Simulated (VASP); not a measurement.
# CoW3 (P4/mmm) in VASP: further runs

The runs below take CoW3 through single point, with PBEsol.

Everything below comes from runs of VASP 6.6.1. Logs are shortened: lines on timing, memory, paths and dates and some standing lists are left out, and cuts for length are marked.

### 1 The cell of the first run

The structure is tetragonal, space group P4/mmm (No. 123). The conventional cell has a = 3.858 Å, b = 3.858 Å, c = 4.051 Å, α = 90.00°, β = 90.00°, γ = 90.00°. Co (site symmetry 4/mmm) has 12 W at 2.73 to 2.80 Å within 3.6 Å. Within 3.6 Å of W (site symmetry mmm) lie 8 W at 2.73 to 2.80 Å and 4 Co at 2.80 Å. W (site symmetry 4/mmm) has 4 Co at 2.73 Å and 8 W at 2.80 Å within 3.6 Å.

### 2 Single point, PBEsol (strain +0.000 along x and y, +0.050 along z)

INCAR reads:

```
SYSTEM = CoW3
ALGO     = Fast           ! electronic algorithm
EDIFF    = 1E-7           ! SCF threshold, eV
ENCUT    = 520            ! plane-wave cutoff, eV
GGA      = PS             ! functional
ISIF     = 2              ! what is computed and relaxed
ISMEAR   = 0              ! smearing method
LASPH    = .True.         ! aspherical terms in the spheres
LCHARG   = .False.        ! write CHGCAR
LREAL    = .False.        ! projectors in reciprocal space
LWAVE    = .False.        ! write WAVECAR
NBANDS   = 34             ! bands
NELM     = 80             ! most SCF steps
PREC     = Accurate       ! precision mode
SIGMA    = 0.15           ! smearing width, eV
```

KPOINTS reads:

```
k-points
0
Gamma
  12 12 12
  0 0 0
```

POSCAR reads:

```
CoW3
1.0
    3.8582449768      0.0000000000      0.0000000000
    0.0000000000      3.8582449768      0.0000000000
    0.0000000000      0.0000000000      4.0511572256
Co W
1 3
Direct
    0.0000000000      0.0000000000      0.0000000000
    0.0000000000      0.5000000000      0.5000000000
    0.5000000000      0.0000000000      0.5000000000
    0.5000000000      0.5000000000      0.0000000000
```

Potentials or basis: VASP PAW PBE potentials, release 64 (Co, W_sv).

Command:

```sh
$ cat potpaw_PBE.64/Co/POTCAR potpaw_PBE.64/W_sv/POTCAR > POTCAR
$ mpirun -np 1 vasp_std > vasp.out
```

OUTCAR:

```text
SYSTEM = CoW3
   EDIFF = 1E-7
   ENCUT = 520
   GGA = PS
   ISIF = 2
   ISMEAR = 0
   LASPH = .True.
   LREAL = .False.
   NELM = 80
   PREC = Accurate

 ion  position               nearest neighbor table
   1  0.000  0.000  0.000-   4 2.73   4 2.73   4 2.73   4 2.73   3 2.80   2 2.80   3 2.80   2 2.80
                             3 2.80   2 2.80   3 2.80   2 2.80
   2  0.000  0.500  0.500-   3 2.73   3 2.73   3 2.73   3 2.73   4 2.80   1 2.80   1 2.80   1 2.80
                             4 2.80   4 2.80   4 2.80   1 2.80
   3  0.500  0.000  0.500-   2 2.73   2 2.73   2 2.73   2 2.73   4 2.80   1 2.80   4 2.80   4 2.80
                             1 2.80   4 2.80   1 2.80   1 2.80
   4  0.500  0.500  0.000-   1 2.73   1 2.73   1 2.73   1 2.73   3 2.80   2 2.80   3 2.80   3 2.80
                             3 2.80   2 2.80   2 2.80   2 2.80

  LATTYP: Found a simple tetragonal cell.
 ALAT       =     3.8582449768
 C/A-ratio  =     1.0500000000

  Lattice vectors:

 A1 = (   3.8582449768,   0.0000000000,   0.0000000000)
 A2 = (   0.0000000000,   3.8582449768,   0.0000000000)
 A3 = (   0.0000000000,   0.0000000000,   4.0511572256)

Analysis of symmetry for initial positions (statically):
=====================================================================
 Subroutine PRICEL returns:
 Original cell was already a primitive cell.

 Routine SETGRP: Setting up the symmetry group for a
 simple tetragonal supercell.

 Subroutine GETGRP returns: Found 16 space group operations
 (whereof 16 operations were pure point group operations)
 out of a pool of 16 trial point group operations.

The static configuration has the point symmetry D_4h.

Analysis of symmetry for dynamics (positions and initial velocities):
=====================================================================
 Subroutine PRICEL returns:
 Original cell was already a primitive cell.

 Routine SETGRP: Setting up the symmetry group for a
 simple tetragonal supercell.

 Subroutine GETGRP returns: Found 16 space group operations
 (whereof 16 operations were pure point group operations)
 out of a pool of 16 trial point group operations.

The dynamic configuration has the point symmetry D_4h.

 Subroutine INISYM returns: Found 16 space group operations
 (whereof 16 operations are pure point group operations),
 and found     1 'primitive' translations

----------------------------------------------------------------------------------------

                                     Primitive cell

  volume of cell :      60.3057

  direct lattice vectors                    reciprocal lattice vectors
     3.858244977  0.000000000  0.000000000     0.259185201  0.000000000  0.000000000
     0.000000000  3.858244977  0.000000000     0.000000000  0.259185201  0.000000000
     0.000000000  0.000000000  4.051157226     0.000000000  0.000000000  0.246843049

  length of vectors
     3.858244977  3.858244977  4.051157226     0.259185201  0.259185201  0.246843049

  position of ions in fractional coordinates (direct lattice)
     0.000000000  0.000000000  0.000000000
     0.000000000  0.500000000  0.500000000
     0.500000000  0.000000000  0.500000000
     0.500000000  0.500000000  0.000000000

  ion indices of the primitive-cell ions
   primitive index   ion index
                 1           1
                 2           2
                 3           3
                 4           4

----------------------------------------------------------------------------------------

 KPOINTS: k-points

Automatic generation of k-mesh.
 Grid dimensions read from file:
 generate k-points for:   12   12   12

 Generating k-lattice:

  Cartesian coordinates                     Fractional coordinates (reciprocal lattice)
     0.021598767  0.000000000  0.000000000     0.083333333  0.000000000  0.000000000
     0.000000000  0.021598767  0.000000000     0.000000000  0.083333333  0.000000000
     0.000000000  0.000000000  0.020570254     0.000000000  0.000000000  0.083333333

  Length of vectors
     0.021598767  0.021598767  0.020570254

  Shift w.r.t. Gamma in fractional coordinates (k-lattice)
     0.000000000  0.000000000  0.000000000

 Subroutine IBZKPT returns following result:
 ===========================================

 Found    196 irreducible k-points:

 Following reciprocal coordinates:
            Coordinates               Weight
  0.000000  0.000000  0.000000      1.000000
  0.083333  0.000000  0.000000      4.000000
  0.166667  0.000000  0.000000      4.000000
  0.250000  0.000000  0.000000      4.000000
  0.333333  0.000000  0.000000      4.000000
  0.416667  0.000000  0.000000      4.000000
[... 16 lines left out ...]
  0.333333  0.333333  0.000000      4.000000
  0.416667  0.333333  0.000000      8.000000
 [... further k-points ...]
   k-points           NKPTS =    196   k-points in BZ     NKDIM =    196   number of bands    NBANDS=     34
   number of dos      NEDOS =    301   number of ions     NIONS =      4
   total plane-waves  NPLWV =  27000
   dimension x,y,z NGX =    30 NGY =   30 NGZ =   30
   dimension x,y,z NGXF=    60 NGYF=   60 NGZF=   60
   ions per type =               1   3
   NGX,Y,Z   is equivalent  to a cutoff of  12.93, 12.93, 12.31 a.u.
   NGXF,Y,Z  is equivalent  to a cutoff of  25.85, 25.85, 24.62 a.u.
 SYSTEM =  CoW3
   PREC   = accura    normal or accurate (medium, high low for compatibility)
   ISTART =      0    job   : 0-new  1-cont  2-samecut
   ICHARG =      2    charge: 1-file 2-atom 10-const
   ISPIN  =      1    spin polarized calculation?
   LNONCOLLINEAR =      F non collinear calculations
   LSORBIT =      F    spin-orbit coupling
   LASPH  =      T    aspherical Exc in radial PAW
   ENCUT  =  520.0 eV  38.22 Ry    6.18 a.u.   7.17  7.17  7.53*2*pi/ulx,y,z
   NELM   =     80;   NELMIN=  2; NELMDL= -5     # of ELM steps
   EDIFF  = 0.1E-06   stopping-criterion for ELM
   LREAL  =      F    real-space projection
   EDIFFG = 0.1E-05   stopping-criterion for IOM
   NSW    =      0    number of steps for IOM
   IBRION =     -1    ionic relax: 0-MD 1-quasi-New 2-CG
   NFREE  =      0    steps in history (QN), initial steepest desc. (CG)
   ISIF   =      2    stress and relaxation
   ISYM   =      2    0-nonsym 1-usesym 2-fastsym
   POTIM  = 0.5000    time-step for ionic-motion
   TEBEG  =    0.0;   TEEND  =   0.0 temperature during run
   PSTRESS=    0.0 pullay stress
   NELECT =      51.0000    total number of electrons
   NUPDOWN=      -1.0000    fix difference up-down
   EMIN   =  10.00;   EMAX   =-10.00  energy-range for DOS
   EFERMI =   0.00;   METHOD = LEGACY
   ISMEAR =     0;   SIGMA  =   0.15  broadening in eV -4-tet -1-fermi 0-gaus
   EFERMI_NEDOS =   21; number of points for ismear=-14 and -15
   IALGO  =     68    algorithm
   IMIX   =      4    mixing-type and parameters
     AMIX     =   0.40;   BMIX     =  1.00
     AMIX_MAG =   1.60;   BMIX_MAG =  1.00
  volume/ion in A,a.u.               =      15.08       101.74
  Fermi-wavevector in a.u.,A,eV,Ry     =   1.548146  2.925572 32.609857  2.396757
  Thomas-Fermi vector in A             =   2.653138
   LORBIT       =      0    0 simple, 1 ext, 2 COOP (PROOUT), +10 PAW based schemes
   GGA     = PS    functional components
   LHFCALC =     F    Hartree Fock is set to
   AEXX    =    0.0000 exact exchange contribution
   IVDW    =     0    specifies the selected vdW correction
   LEPSILON=     F    determine dielectric tensor
   LRPA    =     F    only Hartree local field effects (RPA)
 non-spin polarized calculation
 RMM-DIIS sequential band-by-band and
 Gauss-broadening in eV      SIGMA  =   0.15
  energy-cutoff  :      520.00
  volume of cell :       60.31
 maximum number of plane-waves:      1652
 NGX is ok and might be reduce to    30
   NGX = 15   NGY = 15   NGZ = 15

 number of electron      51.0000016 magnetization

 Free energy of the ion-electron system (eV)
  ---------------------------------------------------
  ext. energy  EPLUGINS =         0.00000000
  ---------------------------------------------------
  free energy    TOTEN  =       -48.03333057 eV

  energy without entropy =      -47.97853311  energy(sigma->0) =      -48.00593184

 E-fermi :  10.1424     XC(G=0): -13.5336

 val. band max:       10.1380864642   @ k =   0.4167   0.0000   0.0000
 cond. band min:      10.1425331982   @ k =   0.3333   0.3333   0.4167
 fundamental gap:      0.0044467340
 Fermi energy:        10.1424340362

 k-point     1 :       0.0000    0.0000    0.0000
  band No.  band energies     occupation
      1     -63.5661      2.00000
      2     -63.4330      2.00000
      3     -63.3578      2.00000
      4     -28.2031      2.00000
      5     -28.1992      2.00000
      6     -28.1992      2.00000
[... 26 lines left out ...]
     33      15.6877      0.00000
     34      16.3139      0.00000

 k-point     2 :       0.0833    0.0000    0.0000
  band No.  band energies     occupation
      1     -63.5643      2.00000
      2     -63.4327      2.00000
      3     -63.3600      2.00000
      4     -28.1936      2.00000
      5     -28.1885      2.00000
      6     -28.1848      2.00000
[... 26 lines left out ...]
     33      15.5183      0.00000
     34      16.3163      0.00000

 k-point     3 :       0.1667    0.0000    0.0000
  band No.  band energies     occupation
      1     -63.5591      2.00000
      2     -63.4317      2.00000
      3     -63.3661      2.00000
      4     -28.1665      2.00000
      5     -28.1577      2.00000
      6     -28.1422      2.00000
[... 26 lines left out ...]
     33      15.0465      0.00000
     34      16.5011      0.00000
[... 704 lines left out ...]
 k-point    23 :       0.3333    0.3333    0.0000
  band No.  band energies     occupation
      1     -63.5276      2.00000
      2     -63.4241      2.00000
      3     -63.4042      2.00000
      4     -28.1816      2.00000
      5     -27.9625      2.00000
      6     -27.9348      2.00000
[... 26 lines left out ...]
     33      13.9826      0.00000
     34      14.3316      0.00000

 k-point    24 :       0.4167    0.3333    0.0000
  band No.  band energies     occupation
      1     -63.5231      2.00000
      2     -63.4218      2.00000
      3     -63.4108      2.00000
      4     -28.1646      2.00000
      5     -28.0462      2.00000
      6     -27.8806      2.00000
[... 26 lines left out ...]
     33      13.6820      0.00000
     34      14.2360      0.00000

 [... further k-points ...]

------------------------ aborting loop because EDIFF is reached ----------------------------------------

  FORCE on cell =-STRESS in cart. coord.  units (eV):
  Direction    XX          YY          ZZ          XY          YZ          ZX
  --------------------------------------------------------------------------------------
  -------------------------------------------------------------------------------------
  Total       -4.4948081     -4.4948081     -5.2189272      0.0000000      0.0000000      0.0000000
  in kB     -119.4161434   -119.4161434   -138.6542309      0.0000000      0.0000000      0.0000000
  external PRESSURE =    -125.8288392 kB  Pullay stress =       0.0000000 kB

 VOLUME and BASIS-vectors are now :
 -----------------------------------------------------------------------------
  energy-cutoff  :      520.00
  volume of cell :       60.31
      direct lattice vectors                 reciprocal lattice vectors
     3.858244977  0.000000000  0.000000000     0.259185201  0.000000000  0.000000000
     0.000000000  3.858244977  0.000000000     0.000000000  0.259185201  0.000000000
     0.000000000  0.000000000  4.051157226     0.000000000  0.000000000  0.246843049

 POSITION                                       TOTAL-FORCE (eV/Angst)
 -----------------------------------------------------------------------------------
      0.00000      0.00000      0.00000         0.000000      0.000000      0.000000
      0.00000      1.92912      2.02558         0.000000      0.000000      0.000000
      1.92912      0.00000      2.02558         0.000000      0.000000      0.000000
      1.92912      1.92912      0.00000         0.000000      0.000000      0.000000
 -----------------------------------------------------------------------------------
    total drift:                                0.000000      0.000000     -0.000000

  FREE ENERGIE OF THE ION-ELECTRON SYSTEM (eV)
  ---------------------------------------------------
  free  energy   TOTEN  =       -48.0333305671 eV

  energy  without entropy=      -47.9785331135  energy(sigma->0) =      -48.00593184
```

It took 4.8 min on 1 thread of Intel Xeon 6975P-C (Granite Rapids), shared host; peak memory 0.42 GiB.

What came out:

```yaml
Free_energy: -48.0333 eV
Pressure: -12.6 GPa
Band_gap_on_the_k_mesh: zero (an odd number of electrons rules out a gap without spin polarisation)
```

Stress tensor (GPa, compression positive):
```
-11.94   0.00   0.00
  0.00 -11.94   0.00
  0.00   0.00 -13.87
```

Levels at points of the mesh, in eV from the Fermi level:
| k point | band 23 | band 24 | band 25 | band 26 | band 27 | band 28 |
| --- | --- | --- | --- | --- | --- | --- |
| (0.00, 0.00, 0.00) | 0.20 | 0.52 | 2.34 | 2.76 | 2.76 | 2.89 |
| (0.50, 0.00, 0.00) | -0.94 | 0.15 | 0.17 | 0.26 | 0.78 | 0.86 |
| (0.50, 0.50, 0.00) | -1.93 | -1.71 | -0.89 | 0.60 | 0.60 | 1.12 |
| (0.00, 0.00, 0.50) | -1.13 | -0.38 | 0.35 | 0.35 | 0.37 | 1.05 |
| (0.50, 0.00, 0.50) | -1.85 | -1.75 | -0.91 | 0.51 | 0.53 | 0.93 |
| (0.50, 0.50, 0.50) | -0.79 | -0.39 | 0.42 | 0.42 | 0.48 | 1.06 |

Caveat: the cell differs from its parent crystal (strain +0.000 along x and y, +0.050 along z); the cell stands under tension; the PAW data sets were made with another functional, which shifts forces and pressure a little; spin-orbit coupling is left out, which moves the levels of the heavy elements; the run has no spin polarisation. Spin polarisation is off, so any magnetic state and its effect on volume and gap are missing.

(Part 1 of 2 ends here.)
